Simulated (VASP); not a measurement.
# MgS (Fm-3m) in VASP: a series of runs, part 2 of 2

VASP 6.6.1.

**3. Relaxation of cell and atoms, PBEsol**

This run uses another cell than the first one, of 17.61 Å³/atom.

File INCAR:

```
  ALGO = Normal
  EDIFF = 1E-6
  EDIFFG = -0.002
  ENCUT = 600
  GGA = PS
  IBRION = 2
  ISIF = 3
  ISMEAR = -1
  LASPH = True
  LCHARG = False
  LREAL = False
  LWAVE = False
  NELM = 60
  NSW = 100
  PREC = Accurate
  SIGMA = 0.05
```

File KPOINTS:

```
k-points
0
Gamma
  16 16 16
```

File POSCAR:

```
MgS
1.0
    0.0000000000      2.6016500000      2.6016500000
    2.6016500000      0.0000000000      2.6016500000
    2.6016500000      2.6016500000      0.0000000000
Mg S
1 1
Direct
    0.0000000000      0.0000000000      0.0000000000
    0.5000000000      0.5000000000      0.5000000000
```

Potentials or basis: VASP PAW PBE potentials, release 64 (Mg, S).

On the command line:

```sh
$ cat potpaw_PBE.64/Mg/POTCAR potpaw_PBE.64/S/POTCAR > POTCAR
$ mpirun -np 1 vasp_std > vasp.out
```

OUTCAR:

```text
EDIFF = 1E-6
   EDIFFG = -0.002
   ENCUT = 600
   GGA = PS
   IBRION = 2
   ISIF = 3
   ISMEAR = -1
   LASPH = True
   LREAL = False
   NELM = 60
   NSW = 100
   PREC = Accurate

 ion  position               nearest neighbor table
   1  0.000  0.000  0.000-   2 2.60   2 2.60   2 2.60   2 2.60   2 2.60   2 2.60
   2  0.500  0.500  0.500-   1 2.60   1 2.60   1 2.60   1 2.60   1 2.60   1 2.60

  LATTYP: Found a face centered cubic cell.
 ALAT       =     5.2033000000

  Lattice vectors:

 A1 = (   0.0000000000,   2.6016500000,   2.6016500000)
 A2 = (   2.6016500000,   0.0000000000,   2.6016500000)
 A3 = (   2.6016500000,   2.6016500000,   0.0000000000)

Analysis of symmetry for initial positions (statically):
=====================================================================
 Subroutine PRICEL returns:
 Original cell was already a primitive cell.

 Routine SETGRP: Setting up the symmetry group for a
 face centered cubic supercell.

 Subroutine GETGRP returns: Found 48 space group operations
 (whereof 48 operations were pure point group operations)
 out of a pool of 48 trial point group operations.

The static configuration has the point symmetry O_h .

Analysis of symmetry for dynamics (positions and initial velocities):
=====================================================================
 Subroutine PRICEL returns:
 Original cell was already a primitive cell.

 Routine SETGRP: Setting up the symmetry group for a
 face centered cubic supercell.

 Subroutine GETGRP returns: Found 48 space group operations
 (whereof 48 operations were pure point group operations)
 out of a pool of 48 trial point group operations.

The dynamic configuration has the point symmetry O_h .

 Subroutine INISYM returns: Found 48 space group operations
 (whereof 48 operations are pure point group operations),
 and found     1 'primitive' translations

----------------------------------------------------------------------------------------

                                     Primitive cell

  volume of cell :      35.2190

  direct lattice vectors                    reciprocal lattice vectors
     0.000000000  2.601650000  2.601650000    -0.192185728  0.192185728  0.192185728
     2.601650000  0.000000000  2.601650000     0.192185728 -0.192185728  0.192185728
     2.601650000  2.601650000  0.000000000     0.192185728  0.192185728 -0.192185728

  length of vectors
     3.679288715  3.679288715  3.679288715     0.332875446  0.332875446  0.332875446

  position of ions in fractional coordinates (direct lattice)
     0.000000000  0.000000000  0.000000000
     0.500000000  0.500000000  0.500000000

  ion indices of the primitive-cell ions
   primitive index   ion index
                 1           1
                 2           2

----------------------------------------------------------------------------------------

 KPOINTS: k-points

Automatic generation of k-mesh.
 Grid dimensions read from file:
 generate k-points for:   16   16   16

 Generating k-lattice:

[... 44 lines left out ...]
   number of dos      NEDOS =    301   number of ions     NIONS =      2
   total plane-waves  NPLWV =  27000
   dimension x,y,z NGX =    30 NGY =   30 NGZ =   30
   dimension x,y,z NGXF=    60 NGYF=   60 NGZF=   60
   ions per type =               1   1
   NGX,Y,Z   is equivalent  to a cutoff of  13.56, 13.56, 13.56 a.u.
   NGXF,Y,Z  is equivalent  to a cutoff of  27.11, 27.11, 27.11 a.u.
 SYSTEM =  unknown system
   PREC   = accura    normal or accurate (medium, high low for compatibility)
   ISTART =      0    job   : 0-new  1-cont  2-samecut
   ICHARG =      2    charge: 1-file 2-atom 10-const
   ISPIN  =      1    spin polarized calculation?
   LNONCOLLINEAR =      F non collinear calculations
   LSORBIT =      F    spin-orbit coupling
   LASPH  =      T    aspherical Exc in radial PAW
   ENCUT  =  600.0 eV  44.10 Ry    6.64 a.u.   7.35  7.35  7.35*2*pi/ulx,y,z
   NELM   =     60;   NELMIN=  2; NELMDL= -5     # of ELM steps
   EDIFF  = 0.1E-05   stopping-criterion for ELM
   LREAL  =      F    real-space projection
   EDIFFG = -.2E-02   stopping-criterion for IOM
   NSW    =    100    number of steps for IOM
   IBRION =      2    ionic relax: 0-MD 1-quasi-New 2-CG
   NFREE  =      1    steps in history (QN), initial steepest desc. (CG)
   ISIF   =      3    stress and relaxation
   ISYM   =      2    0-nonsym 1-usesym 2-fastsym
   POTIM  = 0.5000    time-step for ionic-motion
   TEBEG  =    0.0;   TEEND  =   0.0 temperature during run
   PSTRESS=    0.0 pullay stress
   NELECT =       8.0000    total number of electrons
   NUPDOWN=      -1.0000    fix difference up-down
   EMIN   =  10.00;   EMAX   =-10.00  energy-range for DOS
   EFERMI =   0.00;   METHOD = LEGACY
   ISMEAR =    -1;   SIGMA  =   0.05  broadening in eV -4-tet -1-fermi 0-gaus
   EFERMI_NEDOS =   21; number of points for ismear=-14 and -15
   IALGO  =     38    algorithm
   IMIX   =      4    mixing-type and parameters
     AMIX     =   0.40;   BMIX     =  1.00
     AMIX_MAG =   1.60;   BMIX_MAG =  1.00
  volume/ion in A,a.u.               =      17.61       118.83
  Fermi-wavevector in a.u.,A,eV,Ry     =   0.998878  1.887606 13.575323  0.997758
  Thomas-Fermi vector in A             =   2.131131
   LORBIT       =      0    0 simple, 1 ext, 2 COOP (PROOUT), +10 PAW based schemes
   GGA     = PS    functional components
   LHFCALC =     F    Hartree Fock is set to
   AEXX    =    0.0000 exact exchange contribution
   IVDW    =     0    specifies the selected vdW correction
   LEPSILON=     F    determine dielectric tensor
   LRPA    =     F    only Hartree local field effects (RPA)
 conjugate gradient relaxation of ions
 non-spin polarized calculation
  energy-cutoff  :      600.00
  volume of cell :       35.22
 maximum number of plane-waves:      1211
 NGX is ok and might be reduce to    30

--------------------------------------- Ionic step        1  -------------------------------------------

 number of electron       7.9999999 magnetization

 Free energy of the ion-electron system (eV)
  ---------------------------------------------------
  ext. energy  EPLUGINS =         0.00000000
  ---------------------------------------------------
  free energy    TOTEN  =        -9.07404356 eV

  energy without entropy =       -9.07404356  energy(sigma->0) =       -9.07404356

------------------------ aborting loop because EDIFF is reached ----------------------------------------

  FORCE on cell =-STRESS in cart. coord.  units (eV):
  Direction    XX          YY          ZZ          XY          YZ          ZX
  --------------------------------------------------------------------------------------
  -------------------------------------------------------------------------------------
  Total       -0.2454558     -0.2454558     -0.2454558      0.0000000     -0.0000000     -0.0000000
  in kB      -11.1662468    -11.1662468    -11.1662468      0.0000000     -0.0000000     -0.0000000
  external PRESSURE =     -11.1662468 kB  Pullay stress =       0.0000000 kB
[... 59 lines left out ...]
--------------------------------------- Ionic step        3  -------------------------------------------

 number of electron       8.0000000 magnetization

 Free energy of the ion-electron system (eV)
  ---------------------------------------------------
  ext. energy  EPLUGINS =         0.00000000
  ---------------------------------------------------
  free energy    TOTEN  =        -9.07583475 eV

  energy without entropy =       -9.07583475  energy(sigma->0) =       -9.07583475

 E-fermi :   4.7926     XC(G=0):  -9.8967

 val. band max:        3.8056345902   @ k =   0.0000   0.0000   0.0000
 cond. band min:       6.5397782441   @ k =   0.5000   0.5000   0.0000
 fundamental gap:      2.7341436538
 Fermi energy:         4.7925638617

 k-point     1 :       0.0000    0.0000    0.0000
  band No.  band energies     occupation
      1      -8.9617      2.00000
      2       3.8056      2.00000
      3       3.8056      2.00000
      4       3.8056      2.00000
      5       7.5128      0.00000
      6      11.6503      0.00000
      7      11.6503      0.00000
      8      11.6503      0.00000
[... 243 lines left out ...]
 k-point    24 :      -0.0625    0.0625    0.0000
  band No.  band energies     occupation
      1      -8.8567      2.00000
      2       3.0885      2.00000
      3       3.6142      2.00000
      4       3.7836      2.00000
      5       8.1457      0.00000
      6      11.2903      0.00000
      7      11.8164      0.00000
      8      11.9654      0.00000

 [... further k-points ...]

------------------------ aborting loop because EDIFF is reached ----------------------------------------

  FORCE on cell =-STRESS in cart. coord.  units (eV):
  Direction    XX          YY          ZZ          XY          YZ          ZX
  --------------------------------------------------------------------------------------
  -------------------------------------------------------------------------------------
  Total        0.0008656      0.0008656      0.0008656      0.0000000      0.0000000      0.0000000
  in kB        0.0399519      0.0399519      0.0399519      0.0000000      0.0000000      0.0000000
  external PRESSURE =       0.0399519 kB  Pullay stress =       0.0000000 kB
[... 17 lines left out ...]
  FREE ENERGIE OF THE ION-ELECTRON SYSTEM (eV)
  ---------------------------------------------------
  free  energy   TOTEN  =        -9.0758347477 eV

  energy  without entropy=       -9.0758347477  energy(sigma->0) =       -9.07583475

 reached required accuracy - stopping structural energy minimisation
```

CONTCAR:

```text
MgS
   1.00000000000000
     0.0000000000000000    2.5891029904434406    2.5891029904434406
     2.5891029904434406   -0.0000000000000000    2.5891029904434406
     2.5891029904434406    2.5891029904434406    0.0000000000000000
  Mg              S
     1     1
Direct
     0.0000000000000000    0.0000000000000000    0.0000000000000000
     0.5000000000000000    0.5000000000000000    0.5000000000000000

  0.00000000E+00  0.00000000E+00  0.00000000E+00
  0.00000000E+00  0.00000000E+00  0.00000000E+00
```

It took 42 s on 1 thread of Intel Xeon 8481C, shared host; peak memory 0.22 GiB.

What came out:

```yaml
Free_energy: -9.0758 eV
Relaxed_volume: 17.36 Å³/atom
Relaxed_cell: a = 3.662 Å, b = 3.662 Å, c = 3.662 Å, α = 60.00°, β = 60.00°, γ = 60.00°
Space_group_after_relaxing_to_0.1_Å: Fm-3m (No. 225)
Energy_gained_by_relaxing: 0.9 meV/atom
Ionic_steps: 3
Pressure_after_relaxing: 0.0 GPa
Band_gap_on_the_k_mesh: 2.73 eV (least direct gap 3.71 eV)
```

Step by step:
```tsv
step	energy change (eV)	largest force (eV/Å)	pressure (GPa)	volume (Å³)
1	0.0000	0.0000	-1.12	35.22
2	-0.0017	0.0000	0.27	34.60
3	-0.0018	0.0000	0.00	34.71
```

Final structure:
```yaml
crystal:
  lattice:
    - [0.00000, 2.58910, 2.58910]
    - [2.58910, 0.00000, 2.58910]
    - [2.58910, 2.58910, 0.00000]
  atoms:
    - { symbol: Mg, position: [0.00000, 0.00000, 0.00000] }
    - { symbol: S, position: [0.50000, 0.50000, 0.50000] }
```

Caveat: the PAW data sets were made with another functional, which shifts forces and pressure a little. A k mesh can miss the band edges.
